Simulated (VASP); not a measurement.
Input of a VASP 6.6.1 run:

INCAR

```
  PREC = Accurate
  ENCUT = 520
  EDIFF = 1E-6
  ISMEAR = 0
  SIGMA = 0.1
  LREAL = False
  LASPH = True
  NELM = 60
  ALGO = Normal
  ISIF = 2
  LWAVE = False
  LCHARG = False
  GGA = PE
  NBANDS = 63
```

KPOINTS

```
Automatic mesh
0
Gamma
  4 4 4
```

The input POSCAR:

```
Ga2GeO2
1.0
    5.6764108212      0.0000000000      0.0000000000
    0.0000000000      5.6764108212      0.0000000000
    0.0000000000      0.0000000000      4.4401942081
Ga Ge O
4 2 4
Direct
    0.5000000000      0.2311037426      0.0000000000
    0.5000000000      0.7688962574      0.0000000000
    0.7688962574      0.5000000000      0.5000000000
    0.2311037426      0.5000000000      0.5000000000
    0.0000000000      0.0000000000      0.7500000000
    0.0000000000      0.0000000000      0.2500000000
    0.2712598172      0.5000000000      0.0000000000
    0.7287401828      0.5000000000      0.0000000000
    0.5000000000      0.2712598172      0.5000000000
    0.5000000000      0.7287401828      0.5000000000
```

Potentials or basis: VASP PAW PBE potentials, release 64 (Ga_d, Ge_d, O).

Command:

```bash
$ cat potpaw_PBE.64/Ga_d/POTCAR potpaw_PBE.64/Ge_d/POTCAR potpaw_PBE.64/O/POTCAR > POTCAR
$ mpirun -np 1 vasp_std > vasp.out
```

(1) Estimate the band gap on the k mesh.

(2) What does it give for the pressure?

(3) Predict the largest force.

Results:

(1) zero (bands 52 and 53 overlap by 1.59 eV).

(2) 0.3 GPa.

(3) 0.095 eV/Å.

Cost: the PBE single point behind this (10 atoms in its input) took 8.4 min on one MPI rank of Intel Xeon 8259CL. The host was shared with other jobs.
